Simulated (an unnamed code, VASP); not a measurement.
# MnO2: VASP beside the unnamed code

```
Mn O
1.0
     0.00000    4.01999    4.01999
     4.01999    0.00000    4.01999
     4.01999    4.01999    0.00000
Mn O
4 8
Direct
  0.12500 0.12500 0.12500
  0.12500 0.12500 0.62500
  0.62500 0.12500 0.12500
  0.12500 0.62500 0.12500
  0.36095 0.36095 0.36095
  0.36095 0.36095 0.91714
  0.91714 0.36095 0.36095
  0.36095 0.91714 0.36095
  0.88905 0.88905 0.33286
  0.88905 0.88905 0.88905
  0.88905 0.33286 0.88905
  0.33286 0.88905 0.88905
```

Alike in both runs: task single point; functional PBEsol; k mesh 6 × 6 × 6; occupations fermi-dirac, width 0.05 eV; collinear spin.

```csv
,VASP,unnamed code
version,VASP 6.6.1,unnamed code
potentials or method,"VASP PAW PBE potentials, release 64 (Mn_pv, O)",unnamed-code PAW
plane-wave cutoff (eV),520,420
valence electrons in the cell,100,108
```

|  | VASP | unnamed code | unnamed code less VASP |
| --- | --- | --- | --- |
| gap on the k mesh at the Fermi level (eV) | 0.37 | 0.39 | +0.023 |
| least direct gap on the mesh (eV) | 0.52 | 0.54 | +0.020 |
| pressure (GPa) | -1.2 | -2.2 | -0.93 |
| rms of the force components (eV/Å) | 0.032 | 0.071 | +0.0396 |
| net moment per atom (μB) | 1.00 | 1.00 | 0.000 |
| size of the moment on the site where the two differ most (μB) | 2.82 | 2.48 | -0.342 |

VASP's potentials were made for PBE, not for PBEsol. Site moments also hang on the region over which each program counts them. Atom by atom the forces differ by 0.040 eV/Å (rms over components). VASP's potentials hold 100 valence electrons a cell and the unnamed code's 108, so a difference there can come from the potentials and not from the codes.

Cost of the runs:

- unnamed code: 6.8 s of wall time on 4 threads of an Arm Neoverse V2, started by `dft run input.yaml --threads 4 --pin off --max-ram 11264MiB --backend cpu --events-out ev --progress --plain --runs-dir out`.

Each time is that of a single run on a host shared with other jobs, which can slow it. A time includes anything else that the run computed. The unnamed code was a development build. These times show the scale of the cost.
